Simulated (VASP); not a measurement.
**Be: single point with r2SCAN**

Be:

```
CELL_PARAMETERS angstrom
3.42174 0.00000 0.00000
-1.71087 2.96332 0.00000
0.00000 0.00000 2.10115
ATOMIC_POSITIONS crystal
Be 0.00000 0.00000 0.00000
Be 0.33333 0.66667 0.50000
Be 0.66667 0.33333 0.50000
```

This isn't the form of Be at room conditions, which is hcp.

```yaml
Program: VASP 6.6.1
Task: single point
Functional: r2SCAN
Potentials_or_basis: VASP PAW PBE potentials, release 64 (Be)
Cutoff: 520 eV
k_mesh: 11 × 11 × 16
Occupations: fermi-dirac, width 0.1 eV
Spin: no spin polarisation
Dipole_correction: no
Further_INCAR_settings: ALGO = Normal; EDIFF = 1e-06; NBANDS = 10
```

```json
{"Pressure": "18.7 GPa", "Band gap on the k mesh": "zero (bands 3 and 4 overlap by 5.75 eV)"}
```

Stress tensor (GPa, compression positive):
```
20.22  0.00  0.00
 0.00 20.22  0.00
 0.00  0.00 15.65
```

Levels at points of the mesh, in eV from the Fermi level:
```tsv
k point	band 1	band 2	band 3	band 4	band 5	band 6	band 7
(0.00, 0.00, 0.00)	-13.66	-1.59	-1.59	-1.33	-1.33	6.62	7.00
(0.00, 0.00, 0.50)	-7.66	-6.48	4.42	4.42	5.10	6.84	6.84
```

It took 51 s on 1 thread of Intel Xeon 8481C (shared host), peak memory 0.15 GiB.

Caveat: the cell stands under pressure; the PAW data sets were made with another functional, which shifts forces and pressure a little.
